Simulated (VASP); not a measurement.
Write the native input for VASP 6.6.1 that does the following.

- Task: single point
- Functional: r2SCAN
- Potentials or basis: VASP PAW PBE potentials, release 64 (Au, Sb)
- Cutoff: 550 eV
- k mesh: 10 × 10 × 10
- Occupations: fermi-dirac, width 0.08 eV
- Spin: no spin polarisation
- Dipole correction: no
- Further INCAR settings: ALGO = Normal; EDIFF = 1e-06; NBANDS = 15

The system is SbAu (zincblende type).

```
Au Sb
1.0
     0.00000    3.11088    3.11088
     3.11088    0.00000    3.11088
     3.11088    3.11088    0.00000
Au Sb
1 1
Direct
  0.00000 0.00000 0.00000
  0.25000 0.25000 0.25000
```

One way to write it, as run:

POSCAR

```
SbAu
1.0
    0.0000000000      3.1108764887      3.1108764887
    3.1108764887      0.0000000000      3.1108764887
    3.1108764887      3.1108764887      0.0000000000
Au Sb
1 1
Direct
    0.0000000000      0.0000000000      0.0000000000
    0.2500000000      0.2500000000      0.2500000000
```

INCAR.step1

```
PREC = Accurate
ENCUT = 550
ISMEAR = -1
SIGMA = 0.08
LREAL = False
LASPH = True
NELM = 120
NBANDS = 15
GGA = PE
ALGO = Normal
EDIFF = 1E-5
LWAVE = True
LCHARG = False
GGA_COMPAT = False
```

INCAR.step2

```
PREC = Accurate
ENCUT = 550
EDIFF = 1E-6
ISMEAR = -1
SIGMA = 0.08
LREAL = False
LASPH = True
NELM = 120
ALGO = Normal
ISIF = 2
LWAVE = False
LCHARG = True
METAGGA = R2SCAN
LMIXTAU = True
LELF = True
LVHAR = True
NBANDS = 15
ISTART = 1
GGA_COMPAT = False
```

KPOINTS

```
Automatic mesh
0
Gamma
  10 10 10
```

Potentials or basis: VASP PAW PBE potentials, release 64 (Au, Sb).

Command:

```console
$ cat potpaw_PBE.64/Au/POTCAR potpaw_PBE.64/Sb/POTCAR > POTCAR
$ cp INCAR.step1 INCAR
$ mpirun -np 1 vasp_std > vasp.out
$ cp INCAR.step2 INCAR
$ mpirun -np 1 vasp_std > vasp.out
```

Results of the run:

```json
{
  "Pressure": "-2.4 GPa",
  "Band gap on the k mesh": "zero (bands 8 and 9 overlap by 3.83 eV)"
}
```

Caveat: the PAW data sets were made with another functional, which shifts forces and pressure a little; spin-orbit coupling is left out, which moves the levels of the heavy elements.

It took 2.1 min on 1 thread of Intel Xeon 8481C (shared host), peak memory 0.24 GiB.
